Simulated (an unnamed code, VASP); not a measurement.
# One calculation of Zn2InO, two programs

```
Zn In O
1.0
    -0.00147   -3.21909   -0.00092
    -6.39012   -0.00300   -0.00734
    -0.00700   -0.00216   -6.85034
Zn In O
4 2 2
Cartesian
  -4.7917 -0.0027 -1.2178
  -1.5957 -0.0015 -1.2136
  -6.3955 -1.6142 -5.6516
  -3.2027 -1.6131 -5.6492
  -4.7986 -1.6128 -3.4276
  -1.6052 -1.6114 -3.4244
  -6.3983 -3.2236 -6.8552
  -3.2022 -0.0036 -6.8517
```

Change from the starting cell: cell x2, atoms moved at random (sigma 0.05 Å) and cell strained at random (1.5 %), then relaxed without symmetry.

Alike in both runs: functional PBE; k mesh 6 × 4 × 4; occupations gaussian, width 0.2 eV; no spin polarisation.

The unnamed code relaxed the structure, and its values are those at the end. VASP's run is a single point on that final structure, the one shown.

|  | VASP | unnamed code |
| --- | --- | --- |
| version | VASP 6.6.1 | unnamed code |
| potentials or method | VASP PAW PBE potentials, release 64 (Zn, In_d, O), cutoff 520 eV | scalar-relativistic, plane waves, PAW |
| valence electrons in the cell | 86 | 86 |

|  | VASP | unnamed code | unnamed code less VASP |
| --- | --- | --- | --- |
| gap on the k mesh at the Fermi level (eV) | none | none | - |
| pressure (GPa) | 0.4 | 0.1 | -0.32 |
| rms of the force components (eV/Å) | 0.028 | 0.004 | -0.0245 |

A gap of «none» marks a metal or a gap that the smearing closes. The functional is the same, so the differences come from potentials, cutoffs and numerics.

How long it took:

|  | unnamed code | VASP |
| --- | --- | --- |
| wall time | 125 s | not given |
| run on | 1 thread | 1 core |
| processor | Intel Xeon 6975P-C (Granite Rapids) | Intel Xeon 6975P-C (Granite Rapids) |
| launch command | `dft run input.yaml --threads 1 --pin off --max-ram 2560MiB --backend cpu --events-out ev --progress --plain --runs-dir out` | `mpirun -np 1 vasp_std > vasp.out` |

Each time is that of a single run on a host shared with other jobs, which can slow it. The unnamed code's time covers its whole relaxation, of 5 steps. The unnamed code was a development build. These times show the scale of the cost.
